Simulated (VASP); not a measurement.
# ScCo (Pm-3m) in VASP: notebook

Runs on ScCo. Level: LDA. Tasks: vibrations by perturbation theory.

Everything below comes from runs of VASP 6.6.1. Logs are shortened: lines on timing, memory, paths and dates and some standing lists are left out, and cuts for length are marked.

**1. The cell of the first run**

Symmetry: Pm-3m, No. 221, cubic system. The conventional cell has a = 2.995 Å, b = 2.995 Å, c = 2.995 Å, α = 90.00°, β = 90.00°, γ = 90.00°. Within 3.4 Å of Sc (site symmetry m-3m) lie 8 Co at 2.59 Å and 6 Sc at 3.00 Å. Within 3.4 Å of Co (site symmetry m-3m) lie 8 Sc at 2.59 Å and 6 Co at 3.00 Å.

**2. Vibrations by perturbation theory, LDA**

INCAR reads:

```
SYSTEM = ScCo
PREC = Accurate
ENCUT = 520
EDIFF = 1E-8
ISMEAR = -1
SIGMA = 0.15
LREAL = .False.
LASPH = .True.
NELM = 100
ALGO = Normal
ISIF = 2
LWAVE = .False.
LCHARG = .False.
GGA = CA
NBANDS = 17
IBRION = 8
NSW = 1
```

KPOINTS reads:

```
regular mesh
0
Gamma
  14 14 14
  0 0 0
```

POSCAR reads:

```
ScCo
1.0
    2.9951069978      0.0000000000      0.0000000000
    0.0000000000      2.9951069978      0.0000000000
    0.0000000000      0.0000000000      2.9951069978
Sc Co
1 1
Direct
    0.5000000000      0.5000000000      0.5000000000
    0.0000000000      0.0000000000      0.0000000000
```

Potentials or basis: VASP PAW LDA potentials, release 64 (Sc_sv, Co).

On the command line:

```console
$ cat potpaw_LDA.64/Sc_sv/POTCAR potpaw_LDA.64/Co/POTCAR > POTCAR
$ mpirun -np 1 vasp_std > vasp.out
```

OUTCAR:

```text
SYSTEM = ScCo
   PREC = Accurate
   ENCUT = 520
   EDIFF = 1E-8
   ISMEAR = -1
   LREAL = .False.
   LASPH = .True.
   NELM = 100
   ISIF = 2
   GGA = CA
   IBRION = 8
   NSW = 1

 ion  position               nearest neighbor table
   1  0.500  0.500  0.500-   2 2.59   2 2.59   2 2.59   2 2.59   2 2.59   2 2.59   2 2.59   2 2.59

   2  0.000  0.000  0.000-   1 2.59   1 2.59   1 2.59   1 2.59   1 2.59   1 2.59   1 2.59   1 2.59

  LATTYP: Found a simple cubic cell.
 ALAT       =     2.9951069978

  Lattice vectors:

 A1 = (   2.9951069978,   0.0000000000,   0.0000000000)
 A2 = (   0.0000000000,   2.9951069978,   0.0000000000)
 A3 = (   0.0000000000,   0.0000000000,   2.9951069978)

Analysis of symmetry for initial positions (statically):
=====================================================================
 Subroutine PRICEL returns:
 Original cell was already a primitive cell.

 Routine SETGRP: Setting up the symmetry group for a
 simple cubic supercell.

 Subroutine GETGRP returns: Found 48 space group operations
 (whereof 48 operations were pure point group operations)
 out of a pool of 48 trial point group operations.

The static configuration has the point symmetry O_h .

Analysis of symmetry for dynamics (positions and initial velocities):
=====================================================================
 Subroutine PRICEL returns:
 Original cell was already a primitive cell.

 Routine SETGRP: Setting up the symmetry group for a
 simple cubic supercell.

 Subroutine GETGRP returns: Found 48 space group operations
 (whereof 48 operations were pure point group operations)
 out of a pool of 48 trial point group operations.

The dynamic configuration has the point symmetry O_h .

 Subroutine INISYM returns: Found 48 space group operations
 (whereof 48 operations are pure point group operations),
 and found     1 'primitive' translations

----------------------------------------------------------------------------------------

                                     Primitive cell

[... 640 lines left out ...]
 -----------------------------------------------------------------------------
  energy-cutoff  :      520.00
  volume of cell :       26.87
      direct lattice vectors                 reciprocal lattice vectors
     2.995106998  0.000000000  0.000000000     0.333877888  0.000000000  0.000000000
     0.000000000  2.995106998  0.000000000     0.000000000  0.333877888  0.000000000
     0.000000000  0.000000000  2.995106998     0.000000000  0.000000000  0.333877888

 POSITION                                       TOTAL-FORCE (eV/Angst)
 -----------------------------------------------------------------------------------
      1.49755      1.49755      1.49755         0.000000      0.000000      0.000000
      0.00000      0.00000      0.00000         0.000000      0.000000      0.000000
 -----------------------------------------------------------------------------------
    total drift:                                0.000000      0.000000     -0.000000

  FREE ENERGIE OF THE ION-ELECTRON SYSTEM (eV)
  ---------------------------------------------------
  free  energy   TOTEN  =       -15.7265697493 eV

  energy  without entropy=      -15.6502675054  energy(sigma->0) =      -15.68841863

[... ionic steps 2 to 3 ...]

--------------------------------------- Ionic step        4  -------------------------------------------

------------------------ aborting loop because EDIFF is reached ----------------------------------------

[... ionic steps 5 to 6 ...]

--------------------------------------- Ionic step        7  -------------------------------------------

 Free energy of the ion-electron system (eV)
  ---------------------------------------------------
  ---------------------------------------------------
  free energy    TOTEN  =        -0.16958314 eV

  energy without entropy =       -0.16958314

------------------------ aborting loop because EDIFF is reached ----------------------------------------

 INTERNAL STRAIN TENSOR  FOR ION    2  DIRECTION 1   (eV/Angst):
 -----------------------------------------------------------------------------
     0.06551  0.00000  0.00000
    -0.00000 -0.01099 -0.00000
    -0.00000 -0.00000 -0.01099

 INTERNAL STRAIN TENSOR FOR ION    2 for displacements in x,y,z  (eV/Angst):
          X           Y           Z          XY          YZ          ZX
  --------------------------------------------------------------------------------
  x     0.00000     0.00000     0.00000     0.00000     0.00000     0.00000
  y     0.00000     0.00000     0.00000     0.00000     0.00000     0.00000
  z     0.00000     0.00000     0.00000     0.00000     0.00000     0.00000

 SECOND DERIVATIVES (NOT SYMMETRIZED)
 ------------------------------------
               1X          1Y          1Z          2X          2Y          2Z
  1X    -5.324552    0.000000    0.000000    5.324552   -0.000000    0.000000
  1Y     0.000000   -5.324552   -0.000000   -0.000000    5.324552    0.000000
  1Z    -0.000000    0.000000   -5.324552    0.000000    0.000000    5.324552
  2X     5.314802    0.000000   -0.000000   -5.314802   -0.000000    0.000000
  2Y    -0.000000    5.314802   -0.000000    0.000000   -5.314802    0.000000
  2Z     0.000000   -0.000000    5.314802   -0.000000    0.000000   -5.314802

 Eigenvectors and eigenvalues of the dynamical matrix
 ----------------------------------------------------

   1 f  =    7.140553 THz    44.865418 2PiTHz  238.183209 cm-1    29.530941 meV
             X         Y         Z           dx          dy          dz
      1.497553  1.497553  1.497553     0.000000    0.753471   -0.000000
      0.000000  0.000000  0.000000     0.000000   -0.657481    0.000000
[... 21 lines left out ...]
   6 f/i=    0.003242 THz     0.020368 2PiTHz    0.108130 cm-1     0.013406 meV
             X         Y         Z           dx          dy          dz
      1.497553  1.497553  1.497553    -0.657481    0.000000    0.000000
      0.000000  0.000000  0.000000    -0.753471    0.000000    0.000000

--------------------------------------------------------------------------------------------------------

 ELASTIC MODULI CONTR FROM IONIC RELAXATION (kBar)
 Direction    XX          YY          ZZ          XY          YZ          ZX
 --------------------------------------------------------------------------------
 XX           0.0000      0.0000      0.0000      0.0000      0.0000      0.0000
 YY           0.0000      0.0000      0.0000      0.0000      0.0000      0.0000
 ZZ           0.0000      0.0000      0.0000      0.0000      0.0000      0.0000
 XY           0.0000      0.0000      0.0000      0.0000      0.0000      0.0000
 YZ           0.0000      0.0000      0.0000      0.0000      0.0000      0.0000
 ZX           0.0000      0.0000      0.0000      0.0000      0.0000      0.0000
 --------------------------------------------------------------------------------
```

OSZICAR:

```text
N       E                     dE             d eps       ncg     rms          rms(c)
DAV:   1     0.177857521662E+03    0.17786E+03   -0.96648E+03  4216   0.145E+03
[... 50 lines left out ...]
RMM:   8    -0.169586739534E+00    0.44058E-05   -0.28720E-07 17379   0.472E-03    0.491E-04
RMM:   9    -0.169584378656E+00    0.23609E-05   -0.73319E-08 17649   0.159E-03    0.185E-04
RMM:  10    -0.169583329149E+00    0.10495E-05   -0.36626E-08 18272   0.640E-04    0.471E-05
RMM:  11    -0.169583161024E+00    0.16813E-06   -0.30301E-08 18443   0.370E-04    0.149E-05
RMM:  12    -0.169583115088E+00    0.45936E-07   -0.30146E-08 19376   0.284E-04    0.806E-06
RMM:  13    -0.169583146268E+00   -0.31180E-07   -0.30337E-08 18275   0.264E-04    0.228E-06
RMM:  14    -0.169583139143E+00    0.71251E-08   -0.30292E-08 19296   0.257E-04    0.815E-07
 Linear response finished
```

Run time: 2.5 min. Hardware: 1 thread of Intel Xeon 6975P-C (Granite Rapids), shared host; peak memory 0.42 GiB.

Results:

```yaml
Highest_phonon_frequency_at_Γ: 238 cm⁻¹
```

Phonon frequencies in cm⁻¹ (negative: imaginary):
```tsv
q point	frequencies
(0.000, 0.000, 0.000)	0 0 0 238 238 238
```

Caveat: the cell stands under pressure or tension, which shifts response properties; the run has no spin polarisation. Spin polarisation is off, so any magnetic state and its effect on volume and gap are missing.

**3. Vibrations by perturbation theory, LDA**

This run uses another cell than the first one, of 13.78 Å³/atom.

INCAR reads:

```
ALGO     = Normal         # electronic algorithm
EDIFF    = 1E-8           # SCF threshold, eV
ENCUT    = 520            # plane-wave cutoff, eV
IBRION   = 8              # ionic algorithm
ISIF     = 2              # what is computed and relaxed
ISMEAR   = -1             # smearing method
LASPH    = True           # aspherical terms in the spheres
LCHARG   = False          # write CHGCAR
LREAL    = False          # projectors in reciprocal space
LWAVE    = False          # write WAVECAR
NELM     = 80             # most SCF steps
NSW      = 1              # ionic steps
PREC     = Accurate       # precision mode
SIGMA    = 0.15           # smearing width, eV
```

KPOINTS reads:

```
k-points
0
Gamma
  14 14 14
```

POSCAR reads:

```
ScCo
1.0
    3.0204303375      0.0000000000      0.0000000000
    0.0000000000      3.0204303375      0.0000000000
    0.0000000000      0.0000000000      3.0204303375
Sc Co
1 1
Direct
    0.5000000000      0.5000000000      0.5000000000
    0.0000000000      0.0000000000      0.0000000000
```

Potentials or basis: VASP PAW LDA potentials, release 64 (Sc_sv, Co).

On the command line:

```console
$ cat potpaw_LDA.64/Sc_sv/POTCAR potpaw_LDA.64/Co/POTCAR > POTCAR
$ mpirun -np 1 vasp_std > vasp.out
```

OUTCAR:

```text
EDIFF = 1E-8
   ENCUT = 520
   IBRION = 8
   ISIF = 2
   ISMEAR = -1
   LASPH = True
   LREAL = False
   NELM = 80
   NSW = 1
   PREC = Accurate

 ion  position               nearest neighbor table
   1  0.500  0.500  0.500-   2 2.62   2 2.62   2 2.62   2 2.62   2 2.62   2 2.62   2 2.62   2 2.62

   2  0.000  0.000  0.000-   1 2.62   1 2.62   1 2.62   1 2.62   1 2.62   1 2.62   1 2.62   1 2.62

  LATTYP: Found a simple cubic cell.
 ALAT       =     3.0204303375

  Lattice vectors:
[... 664 lines left out ...]
               1X          1Y          1Z          2X          2Y          2Z
  1X    -4.908355    0.000000   -0.000000    4.908355   -0.000000    0.000000
  1Y     0.000000   -4.908355   -0.000000   -0.000000    4.908355    0.000000
  1Z    -0.000000   -0.000000   -4.908355    0.000000    0.000000    4.908355
  2X     4.901157   -0.000000    0.000000   -4.901157    0.000000    0.000000
  2Y     0.000000    4.901157   -0.000000   -0.000000   -4.901157    0.000000
  2Z     0.000000    0.000000    4.901157   -0.000000   -0.000000   -4.901157

 Eigenvectors and eigenvalues of the dynamical matrix
 ----------------------------------------------------

   1 f  =    6.856343 THz    43.079677 2PiTHz  228.703001 cm-1    28.355546 meV
             X         Y         Z           dx          dy          dz
      1.510215  1.510215  1.510215     0.753412   -0.000000   -0.000000
      0.000000  0.000000  0.000000    -0.657549    0.000000    0.000000
[... 21 lines left out ...]
   6 f/i=    0.002492 THz     0.015659 2PiTHz    0.083133 cm-1     0.010307 meV
             X         Y         Z           dx          dy          dz
      1.510215  1.510215  1.510215    -0.404166    0.392857   -0.338650
      0.000000  0.000000  0.000000    -0.463088    0.450131   -0.388021

--------------------------------------------------------------------------------------------------------

 ELASTIC MODULI CONTR FROM IONIC RELAXATION (kBar)
 Direction    XX          YY          ZZ          XY          YZ          ZX
 --------------------------------------------------------------------------------
 XX           0.0000      0.0000      0.0000      0.0000      0.0000      0.0000
 YY           0.0000      0.0000      0.0000      0.0000      0.0000      0.0000
 ZZ           0.0000      0.0000      0.0000      0.0000      0.0000      0.0000
 XY           0.0000      0.0000      0.0000      0.0000      0.0000      0.0000
 YZ           0.0000      0.0000      0.0000      0.0000      0.0000      0.0000
 ZX           0.0000      0.0000      0.0000      0.0000      0.0000      0.0000
 --------------------------------------------------------------------------------
```

OSZICAR:

```text
N       E                     dE             d eps       ncg     rms          rms(c)
DAV:   1     0.201577419361E+03    0.20158E+03   -0.97386E+03  3448   0.175E+03
DAV:   2    -0.799351277196E+01   -0.20957E+03   -0.20545E+03  3702   0.513E+02
DAV:   3    -0.171417005946E+02   -0.91482E+01   -0.89133E+01  5146   0.133E+02
DAV:   4    -0.173297222401E+02   -0.18802E+00   -0.18750E+00  4316   0.157E+01
[... 49 lines left out ...]
RMM:   9    -0.169528111735E+00    0.21910E-05   -0.19284E-07 14953   0.292E-03    0.345E-04
RMM:  10    -0.169526297895E+00    0.18138E-05   -0.65383E-08 14498   0.125E-03    0.964E-05
RMM:  11    -0.169525994637E+00    0.30326E-06   -0.44258E-08 15925   0.560E-04    0.554E-05
RMM:  12    -0.169525868933E+00    0.12570E-06   -0.40447E-08 15908   0.301E-04    0.110E-05
RMM:  13    -0.169525864200E+00    0.47327E-08   -0.40768E-08 16023   0.221E-04    0.460E-06
 Linear response finished
```

Run time: 1.9 min. Hardware: 1 thread of Intel Xeon 6975P-C (Granite Rapids), shared host; peak memory 0.4 GiB.

Results:

```
Highest phonon frequency at Γ : 229 cm⁻¹
```

Phonon frequencies in cm⁻¹ (negative: imaginary):
```csv
q point,frequencies
"(0.000, 0.000, 0.000)",0 0 0 229 229 229
```

Caveat: the cell stands under pressure or tension, which shifts response properties; the run has no spin polarisation. Spin polarisation is off, so any magnetic state and its effect on volume and gap are missing.

(Part 1 of 2 ends here.)
